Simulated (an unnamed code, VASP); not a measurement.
**Two plane-wave programs on SnO3**

File INCAR:

```
SYSTEM = SnO3
ALGO     = Normal         ! electronic algorithm
EDIFF    = 1E-6           ! SCF threshold, eV
ENCUT    = 520            ! plane-wave cutoff, eV
GGA      = PE             ! functional
ISIF     = 2              ! what is computed and relaxed
ISMEAR   = 0              ! smearing method
LASPH    = .True.         ! aspherical terms in the spheres
LCHARG   = .False.        ! write CHGCAR
LREAL    = .False.        ! projectors in reciprocal space
LWAVE    = .False.        ! write WAVECAR
NBANDS   = 42             ! bands
NELM     = 100            ! most SCF steps
PREC     = Accurate       ! precision mode
SIGMA    = 0.1            ! smearing width, eV
```

File KPOINTS:

```
k-points
0
Gamma
  4 4 4
  0 0 0
```

File POSCAR:

```
SnO3
1.0
    4.6642684200      0.0000000000      0.0000000000
    0.0000000000      4.6642684200      0.0000000000
    0.0000000000      0.0000000000      4.6642684200
Sn O
2 6
Direct
    0.5000000000      0.5000000000      0.5000000000
    0.0000000000      0.0000000000      0.0000000000
    0.5000000000      0.2500000000      0.0000000000
    0.5000000000      0.7500000000      0.0000000000
    0.2500000000      0.0000000000      0.5000000000
    0.7500000000      0.0000000000      0.5000000000
    0.0000000000      0.5000000000      0.2500000000
    0.0000000000      0.5000000000      0.7500000000
```

Input for the unnamed code:

```yaml
crystal:
  lattice:
    - [4.66426842, 0.0, 0.0]
    - [0.0, 4.66426842, 0.0]
    - [0.0, 0.0, 4.66426842]
  atoms:
    - { symbol: Sn, position: [0.5, 0.5, 0.5] }
    - { symbol: Sn, position: [0.0, 0.0, 0.0] }
    - { symbol: O, position: [0.5, 0.25, 0.0] }
    - { symbol: O, position: [0.5, 0.75, 0.0] }
    - { symbol: O, position: [0.25, 0.0, 0.5] }
    - { symbol: O, position: [0.75, 0.0, 0.5] }
    - { symbol: O, position: [0.0, 0.5, 0.25] }
    - { symbol: O, position: [0.0, 0.5, 0.75] }
basis:
  ecutwfc: 420
kpoints:
  mp_grid: { grid: [4, 4, 4] }
hamiltonian:
  xc: pbe
scf:
  occupations: { method: gaussian, width: 0.1 }
  lower_state_search: "off"
output:
  forces: true
  stress: true
  eigenvalues: true
```

Change from the starting cell: species swapped into the Mo3Ir type (Pm-3n, No. 223).

Alike in both runs: task single point; functional PBE; k mesh 4 × 4 × 4; occupations gaussian, width 0.1 eV; no spin polarisation.

|  | VASP | unnamed code |
| --- | --- | --- |
| version | VASP 6.6.1 | unnamed code |
| potentials or method | VASP PAW PBE potentials, release 64 (Sn_d, O) | scalar-relativistic, plane waves, PAW |
| plane-wave cutoff (eV) | 520 | 420 |
| valence electrons in the cell | 64 | 64 |

```tsv
	VASP	unnamed code	unnamed code less VASP
gap on the k mesh at the Fermi level (eV)	none	none	-
pressure (GPa)	-26.9	-26.9	0.00
```

A gap of «none» marks a metal or a gap that the smearing closes.

How long it took:

|  | unnamed code | VASP |
| --- | --- | --- |
| wall time | 1.9 s | not given |
| run on | 1 thread | 1 core |
| processor | Intel Xeon Platinum 8375C (Ice Lake) | AMD EPYC 7R13 (Zen 3) |
| launch command | `dft run input.yaml --threads 1 --pin off --max-ram 2560MiB --backend cpu --events-out ev --progress --plain --runs-dir out` | `mpirun -np 1 vasp_std > vasp.out` |

Each run was timed once on a shared host, so it is rough. A run may also have computed things that aren't shown. The unnamed code was a development build. These times show the scale of the cost.
